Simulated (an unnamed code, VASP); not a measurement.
## One calculation of CO2, two programs

File INCAR:

```
  PREC = Accurate
  ENCUT = 520
  EDIFF = 1E-6
  ISMEAR = 0
  SIGMA = 0.02
  LREAL = F
  LASPH = T
  NELM = 60
  ALGO = Normal
  ISIF = 2
  LWAVE = F
  LCHARG = F
  GGA = PE
  IVDW = 12
  NBANDS = 44
```

The input KPOINTS:

```
Automatic mesh
0
Gamma
  6 6 6
```

Contents of POSCAR:

```
CO2
1.0
    5.1517661393      0.0000000000      0.0000000000
    0.0000000000      5.1517661393      0.0000000000
    0.0000000000      0.0000000000      5.1517661393
C O
4 8
Direct
    0.0000000000      0.0000000000      0.0000000000
    0.5000000000      0.0000000000      0.5000000000
    0.5000000000      0.5000000000      0.0000000000
    0.0000000000      0.5000000000      0.5000000000
    0.1305277931      0.1305277931      0.1305277931
    0.3694722069      0.8694722069      0.6305277931
    0.6305277931      0.3694722069      0.8694722069
    0.8694722069      0.6305277931      0.3694722069
    0.8694722069      0.8694722069      0.8694722069
    0.6305277931      0.1305277931      0.3694722069
    0.3694722069      0.6305277931      0.1305277931
    0.1305277931      0.3694722069      0.6305277931
```

Input for the unnamed code:

```yaml
crystal:
  lattice:
    - [5.1517661393, 0.0, 0.0]
    - [0.0, 5.1517661393, 0.0]
    - [0.0, 0.0, 5.1517661393]
  atoms:
    - { symbol: C, position: [0.0, 0.0, 0.0] }
    - { symbol: C, position: [0.5, 0.0, 0.5] }
    - { symbol: C, position: [0.5, 0.5, 0.0] }
    - { symbol: C, position: [0.0, 0.5, 0.5] }
    - { symbol: O, position: [0.1305277931, 0.1305277931, 0.1305277931] }
    - { symbol: O, position: [0.3694722069, 0.8694722069, 0.6305277931] }
    - { symbol: O, position: [0.6305277931, 0.3694722069, 0.8694722069] }
    - { symbol: O, position: [0.8694722069, 0.6305277931, 0.3694722069] }
    - { symbol: O, position: [0.8694722069, 0.8694722069, 0.8694722069] }
    - { symbol: O, position: [0.6305277931, 0.1305277931, 0.3694722069] }
    - { symbol: O, position: [0.3694722069, 0.6305277931, 0.1305277931] }
    - { symbol: O, position: [0.1305277931, 0.3694722069, 0.6305277931] }
basis:
  ecutwfc: 420
kpoints:
  mp_grid: { grid: [6, 6, 6] }
  band_path:
    path:
      - [[0.0, 0.0, 0.0], [0.0, 0.5, 0.0], [0.5, 0.5, 0.0], [0.0, 0.0, 0.0], [0.5, 0.5, 0.5], [0.0, 0.5, 0.0]]
      - [[0.5, 0.5, 0.5], [0.5, 0.5, 0.0], [0.5, 0.0, 0.0]]
    npoints: 12
hamiltonian:
  xc: pbe
  dispersion: d3bj
scf:
  occupations: { method: gaussian, width: 0.02 }
  n_extra_bands: 6
output:
  forces: true
  stress: true
  eigenvalues: true
```

Alike in both runs: task single point; functional PBE; dispersion D3(BJ); k mesh 6 × 6 × 6; occupations gaussian, width 0.02 eV; no spin polarisation.

|  | VASP | unnamed code |
| --- | --- | --- |
| version | VASP 6.6.1 | unnamed code |
| potentials or method | VASP PAW PBE potentials, release 64 (C, O) | scalar-relativistic, plane waves, PAW |
| plane-wave cutoff (eV) | 520 | 420 |
| valence electrons in the cell | 64 | 64 |

|  | VASP | unnamed code | unnamed code less VASP |
| --- | --- | --- | --- |
| gap on the k mesh at the Fermi level (eV) | 7.14 | 7.18 | +0.033 |
| least direct gap on the mesh (eV) | 7.14 | 7.18 | +0.033 |
| pressure (GPa) | 7.8 | 5.9 | -1.96 |
| rms of the force components (eV/Å) | 0.305 | 0.000 | -0.3051 |

Atom by atom the forces differ by 0.306 eV/Å (rms over components). One of these differences is far larger than is usual between the two programs; its cause wasn't traced.

Noted on VASP's run: the standard files for N, O and F lose accuracy on very short bonds.

Cost of the runs:

- unnamed code: 5.3 s of wall time on 4 threads of an Arm Neoverse V1, started by `dft run input.yaml --threads 4 --pin off --max-ram 10240MiB --backend cpu --events-out ev --progress --plain --runs-dir out`.

Each time is that of a single run on a host shared with other jobs, which can slow it. A time includes anything else that the run computed. The unnamed code was a development build.
